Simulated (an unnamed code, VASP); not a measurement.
GeSe in VASP and in the unnamed code

File INCAR:

```
ALGO = Normal ; DIPOL = 0.5 0.5 0.395
EDIFF = 1E-6 ; ENCUT = 410
GGA = PE ; GGA_COMPAT = False
IDIPOL = 3 ; ISIF = 2
ISMEAR = 0 ; IVDW = 12
LASPH = True ; LCHARG = True
LDIPOL = True ; LELF = True
LREAL = False ; LVACPOTAV = True
LVHAR = True ; LWAVE = False
NBANDS = 50 ; NELM = 120
NELMDL = -8 ; PREC = Accurate
SIGMA = 0.05
```

Contents of KPOINTS:

```
k-points
0
Gamma
  7 6 1
```

File POSCAR:

```
GeSe
1.0
    3.9628572280      0.0000000000      0.0000000000
    0.0000000000      4.2334887882      0.0000000000
    0.0000000000      0.0000000000     22.7020386068
Ge Se
4 4
Direct
    0.7500000000      0.5989648957      0.2021365151
    0.2500000000      0.0989648957      0.3088757118
    1.5000000000      1.3489648957      0.4801300210
    1.0000000000      0.8489648957      0.5868692177
    0.2500000000      0.0174857412      0.1982200840
    0.7500000000      0.5174857412      0.3127921429
    1.0000000000      0.7674857412      0.4762135899
    1.5000000000      1.2674857412      0.5907856488
```

Input for the unnamed code:

```yaml
crystal:
  lattice:
    - [3.962857228, 0.0, 0.0]
    - [0.0, 4.2334887882, 0.0]
    - [0.0, 0.0, 22.7020386068]
  atoms:
    - { symbol: Ge, position: [0.75, 0.5989648957, 0.2021365151] }
    - { symbol: Se, position: [0.25, 0.0174857412, 0.198220084] }
    - { symbol: Se, position: [0.75, 0.5174857412, 0.3127921429] }
    - { symbol: Ge, position: [0.25, 0.0989648957, 0.3088757118] }
    - { symbol: Ge, position: [1.5, 1.3489648957, 0.480130021] }
    - { symbol: Se, position: [1.0, 0.7674857412, 0.4762135899] }
    - { symbol: Se, position: [1.5, 1.2674857412, 0.5907856488] }
    - { symbol: Ge, position: [1.0, 0.8489648957, 0.5868692177] }
basis:
  ecutwfc: 420
kpoints:
  mp_grid: { grid: [7, 6, 1] }
hamiltonian:
  xc: pbe
  pseudopotentials: { kind: paw, paw: { folder: soft_1 } }
  dispersion: d3bj
scf:
  occupations: { method: gaussian, width: 0.05 }
output:
  forces: true
  eigenvalues: true
efield:
  axis: 3
  dipole_correction: true
  ramp_width: 0.04
```

Alike in both runs: task single point; functional PBE; dispersion D3(BJ); k mesh 7 × 6 × 1; occupations gaussian, width 0.05 eV; no spin polarisation.

|  | VASP | unnamed code |
| --- | --- | --- |
| version | VASP 6.6.1 | unnamed code |
| potentials or method | VASP PAW PBE potentials, release 64 (Ge_d, Se) | scalar-relativistic, plane waves, PAW |
| plane-wave cutoff (eV) | 410 | 420 |
| valence electrons in the cell | 80 | 120 |

|  | VASP | unnamed code | unnamed code less VASP |
| --- | --- | --- | --- |
| gap on the k mesh at the Fermi level (eV) | 1.21 | 1.22 | +0.002 |
| least direct gap on the mesh (eV) | 1.49 | 1.50 | +0.006 |
| rms of the force components (eV/Å) | 0.057 | 0.051 | -0.0061 |

VASP's potentials hold 80 valence electrons a cell and the unnamed code's 120, so a difference there can come from the potentials and not from the codes. The unnamed code's warnings: dispersion switch in reach.

Time and hardware:

- unnamed code: 35 s of wall time on 2 threads of an Arm Neoverse V2, started by `dft run input.yaml --threads 2 --pin off --max-ram 6144MiB --backend cpu --events-out ev --progress --plain --runs-dir out`.

Each run was timed once on a host shared with other jobs, which can slow it. A time includes anything else that the run computed. The unnamed code was a development build. These times show the scale of the cost.
